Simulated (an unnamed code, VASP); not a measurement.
## Two plane-wave programs on TiH

```
Ti H
1.0
     4.56770    0.00000    0.00000
    -2.28385    3.95574    0.00000
     0.00000    0.00000    2.82439
Ti H
3 3
Direct
  0.00000 0.00000 0.00000
  0.33333 0.66667 0.50000
  0.66667 0.33333 0.50000
  0.00000 0.50000 0.00000
  0.50000 0.00000 0.00000
  0.50000 0.50000 0.00000
```

Alike in both runs: task relaxation of cell and atoms; functional r2SCAN; k mesh 6 × 6 × 6; occupations gaussian, width 0.1 eV; no spin polarisation.

|  | VASP | unnamed code |
| --- | --- | --- |
| version | VASP 6.6.1 | unnamed code |
| potentials or method | VASP PAW PBE potentials, release 64 (Ti_sv, H) | scalar-relativistic, plane waves, PAW |
| plane-wave cutoff (eV) | 600 | 500 |
| valence electrons in the cell | 39 | 39 |

VASP gave:

- gap on the k mesh at the Fermi level, each at its own relaxed structure (eV): none
- relaxed volume (Å³/atom): 9.38
- relaxed length of the cell vector where the two differ most in proportion (Å): 2.788

**Question.** Estimate the unnamed code's values.

**Answer.** gap on the k mesh at the Fermi level, each at its own relaxed structure (eV): none; relaxed volume (Å³/atom): 9.35; relaxed length of the cell vector where the two differ most in proportion (Å): 2.780.

VASP's potentials were made for PBE, not for r2SCAN. A gap of «none» marks a metal or a gap that the smearing closes.

The k mesh is coarse, so the values compare programs but aren't converged.

Time and hardware:

- unnamed code: 15 s of wall time on 2 threads of an Arm Neoverse V2, started by `dft run input.yaml --threads 2 --pin off --max-ram 5120MiB --backend cpu --events-out ev --progress --plain --runs-dir out`.

Each run was timed once on a shared host, so it is rough. The unnamed code's time covers its whole relaxation, of 5 steps. The unnamed code was a development build.
